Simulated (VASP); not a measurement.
The system is MoS2.

```xyz
6
Lattice="3.1730 0.0000 0.0000 -1.5865 2.7479 0.0000 0.0000 0.0000 12.4359" Properties=species:S:1:pos:R:3 pbc="T T T"
Mo    0.0000    1.8319    3.1090
Mo    1.5865    0.9160    9.3269
S     0.0000    1.8319    7.7712
S     1.5865    0.9160    1.5533
S     0.0000    1.8319   10.8827
S     1.5865    0.9160    4.6647
```

Base run:

* Program: VASP 6.6.1
* Functional: PBE
* Potentials or basis: VASP PAW PBE potentials, release 64 (Mo_sv, S)
* Cutoff: 500 eV
* k mesh: 6 × 6 × 2
* Occupations: gaussian, width 0.01 eV
* Spin: no spin polarisation

Its results: band gap on the k mesh 0.95 eV (least direct gap 1.64 eV); pressure 2.3 GPa; largest force 0.102 eV/Å.

Task: The run is repeated on the same cell with these changes: functional from PBE to HSE06; cutoff from 500 eV to 520 eV. What comes out?

Result: Band gap on the k mesh 1.50 eV (least direct gap 2.09 eV); pressure -2.6 GPa; largest force 0.434 eV/Å.

Caveats: this functional lacks dispersion, which binds layers or chains, so the pressure and a relaxed spacing across them are unreliable; the PAW data sets were made with another functional, which shifts forces and pressure a little (at least some runs).

A k mesh can miss the band edges.

Wall time of the runs with 6 atoms in the input: PBE single point, 66 s on one MPI rank of Intel Xeon (Emerald Rapids); HSE06 single point, 23 min on 4 MPI ranks of Intel Xeon Platinum 8259CL (Skylake/Cascade Lake). Launch command of the longer: `mpirun -np 4 vasp_std > vasp.out`. Each time covers all that its run computed. The hosts were shared, so the times are rough.
